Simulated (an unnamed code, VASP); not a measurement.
# Li3Nb2O6: VASP beside the unnamed code

INCAR

```
PREC = Accurate
ENCUT = 520
EDIFF = 1E-6
ISMEAR = 0
SIGMA = 1.5
LREAL = Auto
LASPH = T
NELM = 80
ALGO = Normal
ISIF = 2
LWAVE = F
LCHARG = T
LDIPOL = T
IDIPOL = 3
DIPOL = 0.5 0.5 0.500
GGA = PS
LELF = T
LVHAR = T
LVACPOTAV = T
NBANDS = 88
```

File KPOINTS:

```
regular mesh
0
Gamma
  6 6 1
```

File POSCAR:

```
Li3Nb2O6
1.0
    5.1951977330      0.0000000000      0.0000000000
   -2.5975988665      4.4991732145      0.0000000000
    0.0000000000      0.0000000000     25.1187403668
Li O Nb
6 12 4
Direct
    0.3333333333      0.6666666667      0.2985818513
    0.0000000000      0.0000000000      0.3250081364
    0.0000000000      0.0000000000      0.4867868574
    0.6666666667      0.3333333333      0.5132131426
    0.6666666667      0.3333333333      0.6749918636
    0.3333333333      0.6666666667      0.7014181487
    0.3621923835      0.3790052278      0.3619274348
    0.6209947722      0.9831871558      0.3619274348
    0.0168128442      0.6378076165      0.3619274348
    0.6378076165      0.6209947722      0.4498675591
    0.3790052278      0.0168128442      0.4498675591
    0.9831871558      0.3621923835      0.4498675591
    0.0288590502      0.7123385611      0.5501324409
    0.2876614389      0.3165204891      0.5501324409
    0.6834795109      0.9711409498      0.5501324409
    0.3044742831      0.9543281056      0.6380725652
    0.0456718944      0.3501461776      0.6380725652
    0.6498538224      0.6955257169      0.6380725652
    0.6666666667      0.3333333333      0.3933683848
    0.3333333333      0.6666666667      0.4184266090
    0.3333333333      0.6666666667      0.5815733910
    0.0000000000      0.0000000000      0.6066316152
```

Input for the unnamed code:

```yaml
crystal:
  lattice:
    - [5.195197733, 0.0, 0.0]
    - [-2.5975988665, 4.4991732145, 0.0]
    - [0.0, 0.0, 25.1187403668]
  atoms:
    - { symbol: Li, position: [0.3333333333, 0.6666666667, 0.2985818513] }
    - { symbol: Li, position: [0.0, 0.0, 0.3250081364] }
    - { symbol: O, position: [0.3621923835, 0.3790052278, 0.3619274348] }
    - { symbol: O, position: [0.6209947722, 0.9831871558, 0.3619274348] }
    - { symbol: O, position: [0.0168128442, 0.6378076165, 0.3619274348] }
    - { symbol: Nb, position: [0.6666666667, 0.3333333333, 0.3933683848] }
    - { symbol: Nb, position: [0.3333333333, 0.6666666667, 0.418426609] }
    - { symbol: O, position: [0.6378076165, 0.6209947722, 0.4498675591] }
    - { symbol: O, position: [0.3790052278, 0.0168128442, 0.4498675591] }
    - { symbol: O, position: [0.9831871558, 0.3621923835, 0.4498675591] }
    - { symbol: Li, position: [0.0, 0.0, 0.4867868574] }
    - { symbol: Li, position: [0.6666666667, 0.3333333333, 0.5132131426] }
    - { symbol: O, position: [0.0288590502, 0.7123385611, 0.5501324409] }
    - { symbol: O, position: [0.2876614389, 0.3165204891, 0.5501324409] }
    - { symbol: O, position: [0.6834795109, 0.9711409498, 0.5501324409] }
    - { symbol: Nb, position: [0.3333333333, 0.6666666667, 0.581573391] }
    - { symbol: Nb, position: [0.0, 0.0, 0.6066316152] }
    - { symbol: O, position: [0.3044742831, 0.9543281056, 0.6380725652] }
    - { symbol: O, position: [0.0456718944, 0.3501461776, 0.6380725652] }
    - { symbol: O, position: [0.6498538224, 0.6955257169, 0.6380725652] }
    - { symbol: Li, position: [0.6666666667, 0.3333333333, 0.6749918636] }
    - { symbol: Li, position: [0.3333333333, 0.6666666667, 0.7014181487] }
basis:
  ecutwfc: 420
kpoints:
  mp_grid: { grid: [6, 6, 1] }
hamiltonian:
  xc: pbesol
scf:
  occupations: { method: gaussian, width: 1.5 }
output:
  forces: true
  stress: true
  eigenvalues: true
efield:
  axis: 3
  dipole_correction: true
  ramp_width: 0.04
```

Alike in both runs: task single point; functional PBEsol; k mesh 6 × 6 × 1; occupations gaussian, width 1.5 eV; no spin polarisation.

|  | VASP | unnamed code |
| --- | --- | --- |
| version | VASP 6.6.1 | unnamed code |
| potentials or method | VASP PAW PBE potentials, release 64 (Li_sv, O, Nb_sv) | scalar-relativistic, plane waves, PAW |
| plane-wave cutoff (eV) | 520 | 420 |
| valence electrons in the cell | 142 | 142 |

|  | VASP | unnamed code | unnamed code less VASP |
| --- | --- | --- | --- |
| gap on the k mesh at the Fermi level (eV) | none | none | - |
| rms of the force components (eV/Å) | 0.693 | 0.687 | -0.0057 |
| work function, face that differs most (eV) | 3.45 | 3.48 | +0.026 |

VASP's potentials were made for PBE, not for PBEsol. A gap of «none» marks a metal or a gap that the smearing closes. With one functional, cell and mesh, what is left measures potentials, basis and numerics. The unnamed code's warnings: vacuum density over bound.

Noted on VASP's run: the cutoff is under 1.25 times that of the potentials, so the pressure is a little rough.

Cost of the runs:

- unnamed code: 15 s of wall time on 2 threads of an Intel Xeon 6975P-C (Granite Rapids), started by `dft run input.yaml --threads 2 --pin off --max-ram 5120MiB --backend cpu --events-out ev --progress --plain --runs-dir out`.

Each time is that of a single run on a shared host, so it is rough. A time includes anything else that the run computed. The unnamed code was a development build. These times show the scale of the cost.
